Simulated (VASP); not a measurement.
The system is TiB.

```xyz
2
Lattice="0.0000 2.1010 2.1220 2.1010 0.0000 2.1220 2.1010 2.1010 0.0000" Properties=species:S:1:pos:R:3 pbc="T T T"
Ti    3.1515    3.1515    3.1830
B     0.0000    0.0000    0.0000
```

This cell differs from its parent crystal: zz strain of +1 %.

Base run:

```yaml
Program: VASP 6.6.1
Functional: LDA
Potentials_or_basis: VASP PAW LDA potentials, release 64 (Ti_sv, B)
Cutoff: 500 eV
k_mesh: 13 × 13 × 13
Occupations: fermi-dirac, width 0.05 eV
Spin: no spin polarisation
```

Its results: band gap on the k mesh zero (an odd number of electrons rules out a gap without spin polarisation); pressure 101.5 GPa.

Problem. The run is repeated on the same cell with these changes: cutoff from 500 eV to 420 eV; further incar settings from ALGO = Normal; EDIFF = 1e-06; NBANDS = 14 to ALGO = Normal; EDIFF = 1e-08; NBANDS = 14. What comes out?

Solution. Band gap on the k mesh zero (an odd number of electrons rules out a gap without spin polarisation); pressure 100.7 GPa.

Caveats: the cell stands under pressure; an odd number of electrons without spin polarisation forces a metal; a magnetic or distorted state may lie lower.

Time and hardware: of two timed runs behind this (inputs of 2 atoms), the shorter took 29 s of wall time and the longer 36 s, on one MPI rank of Intel Xeon (Emerald Rapids) or Intel Xeon 8481C. Of these: LDA single point, 29 s. Launch command: `mpirun -np 1 vasp_std > vasp.out`. The hosts were shared with other jobs, which can slow a run.
